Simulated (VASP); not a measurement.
RuIBr, a slab with vacuum:

```xyz
3
Lattice="3.7390 0.0000 0.0000 -1.8695 3.2381 0.0000 0.0000 0.0000 30.9650" Properties=species:S:1:pos:R:3 pbc="T T T"
Ru    0.0000    2.1587    8.8155
Br    1.8695    1.0794   10.7099
I     1.8695    1.0794    7.4746
```

Base run:

| Quantity | Value |
| --- | --- |
| Program | VASP 6.6.1 |
| Functional | PBE |
| Potentials or basis | VASP PAW PBE potentials, release 64 (Ru_pv, Br, I) |
| Cutoff | 520 eV |
| k mesh | 12 × 12 × 1 |
| Occupations | gaussian, width 0.01 eV |
| Spin | no spin polarisation |

Its results: band gap on the k mesh 0.57 eV (least direct gap 0.64 eV); largest force 0.082 eV/Å.

The run is repeated on the same cell with these changes: functional from PBE to r2SCAN; further incar settings from ALGO = Normal; EDIFF = 1e-06; NBANDS = 21 to ALGO = Normal; EDIFF = 1e-07; NBANDS = 21. What comes out?

Band gap on the k mesh 0.81 eV (least direct gap 0.85 eV); largest force 0.028 eV/Å.

Caveats: spin-orbit coupling is left out, which moves the levels of the heavy elements; the PAW data sets were made with another functional, which shifts forces and pressure a little (at least some runs).

A k mesh can miss the band edges.

Wall time of the runs with 3 atoms in the input: PBE single point, 4.1 min; r2SCAN single point, 18 min. They ran on one MPI rank of Intel Xeon Platinum 8259CL (Skylake/Cascade Lake). Launch command: `mpirun -np 1 vasp_std > vasp.out`. Each time covers all that its run computed. The hosts were shared with other jobs.
